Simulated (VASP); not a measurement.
Input of a VASP 6.6.1 run:

File INCAR:

```
PREC = Accurate
ENCUT = 600
EDIFF = 1E-6
ISMEAR = 0
SIGMA = 0.05
LREAL = F
LASPH = T
NELM = 200
ALGO = Normal
ISIF = 2
LWAVE = F
LCHARG = F
ISPIN = 2
MAGMOM = 4 0
LORBIT = 11
LMAXMIX = 6
GGA = PS
NBANDS = 24
GGA_COMPAT = F
```

KPOINTS

```
Automatic mesh
0
Gamma
  12 12 12
```

File POSCAR:

```
HoAs
1.0
    0.0000000000      2.8845000000      2.8845000000
    2.8845000000      0.0000000000      2.8845000000
    2.8845000000      2.8845000000      0.0000000000
Ho As
1 1
Direct
    0.5000000000      0.5000000000      0.5000000000
    0.0000000000      0.0000000000      0.0000000000
```

Potentials or basis: VASP PAW PBE potentials, release 64 (Ho, As).

Command:

```console
$ cat potpaw_PBE.64/Ho/POTCAR potpaw_PBE.64/As/POTCAR > POTCAR
$ mpirun -np 1 vasp_std > vasp.out
```

**Question.** Predict the site moments.

**Answer.** Ho +3.71; As +0.01 μB.

**Question.** Estimate the net moment.

**Answer.** 3.87 μB per cell.

Caveat: the magnetic or orbital state may not be the lowest. The state reached can hang on the start; a lower one may exist.

The PBEsol single point behind this (2 atoms in its input) took 7.2 min on one MPI rank of Intel Xeon (Emerald Rapids). The host was shared with other jobs.
